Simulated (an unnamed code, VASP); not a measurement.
## GaCo in VASP and in the unnamed code

The input POSCAR:

```
GaCo
1.0
    2.9154040000      0.0000000000      0.0000000000
    0.0000000000      2.9154040000      0.0000000000
    0.0000000000      0.0000000000      2.9154040000
Ga Co
1 1
Direct
    0.0000000000      0.0000000000      0.0000000000
    0.5000000000      0.5000000000      0.5000000000
```

Contents of INCAR.step1:

```
PREC = Accurate
ENCUT = 660
ISMEAR = -1
SIGMA = 0.1
LREAL = False
LASPH = True
NELM = 120
NBANDS = 18
GGA = PE
ALGO = Normal
EDIFF = 1E-5
LWAVE = True
LCHARG = False
GGA_COMPAT = False
```

INCAR.step2

```
PREC = Accurate
ENCUT = 660
EDIFF = 1E-6
ISMEAR = -1
SIGMA = 0.1
LREAL = False
LASPH = True
NELM = 120
ALGO = Normal
ISIF = 2
LWAVE = False
LCHARG = False
METAGGA = R2SCAN
LMIXTAU = True
IVDW = 12
VDW_S6 = 1.0
VDW_S8 = 0.78981345
VDW_A1 = 0.49484001
VDW_A2 = 5.73083694
NBANDS = 18
ISTART = 1
GGA_COMPAT = False
```

File KPOINTS:

```
Automatic mesh
0
Gamma
  6 6 6
```

Input for the unnamed code:

```yaml
crystal:
  lattice:
    - [2.915404, 0.0, 0.0]
    - [0.0, 2.915404, 0.0]
    - [0.0, 0.0, 2.915404]
  atoms:
    - { symbol: Ga, position: [0.0, 0.0, 0.0] }
    - { symbol: Co, position: [0.5, 0.5, 0.5] }
  symmetry: { tolerance: 0.0003 }
kpoints:
  mp_grid: { grid: [6, 6, 6], shift: [0, 0, 0] }
magnetization:
  spin_polarized: false
scf:
  occupations: { method: fermi_dirac }
  eigensolver: { kind: davidson }
hamiltonian:
  pseudopotentials: { kind: paw }
  xc: r2scan
  dispersion: d3bj
basis:
  ecutwfc: 500
  precision: f64
output:
  forces: true
  stress: true
  eigenvalues: true
accuracy: high
```

Alike in both runs: task single point; functional r2SCAN; dispersion D3(BJ); k mesh 6 × 6 × 6; no spin polarisation.

```csv
,VASP,unnamed code
version,VASP 6.6.1,unnamed code
potentials or method,"VASP PAW PBE potentials, release 64 (Ga_d, Co), cutoff 660 eV",PAW plane waves
occupations,"fermi-dirac, width 0.1 eV",fermi-dirac
valence electrons in the cell,22,30
```

|  | VASP | unnamed code | unnamed code less VASP |
| --- | --- | --- | --- |
| gap on the k mesh at the Fermi level (eV) | none | none | - |
| pressure (GPa) | -15.0 | -15.1 | -0.12 |

VASP's potentials were made for PBE, not for r2SCAN. A gap of «none» marks a metal or a gap that the smearing closes. VASP's potentials hold 22 valence electrons a cell and the unnamed code's 30, so a difference there can come from the potentials and not from the codes. The unnamed code's warnings: dispersion damping borrowed.

Run times:

|  | VASP | unnamed code |
| --- | --- | --- |
| wall time | not given | 2.7 s |
| run on | 1 core | 1 thread |
| processor | Intel Xeon 8259CL | AMD EPYC 7R43 (Zen 3) |
| launch command | `mpirun -np 1 vasp_std > vasp.out` | `dft run input.yaml --threads 1 --pin off --max-ram 2560MiB --backend cpu --events-out ev --progress --plain --runs-dir out` |

Each time is that of a single run on a shared host, so it is rough. A time includes anything else that the run computed. The unnamed code was a development build. These times show the scale of the cost.
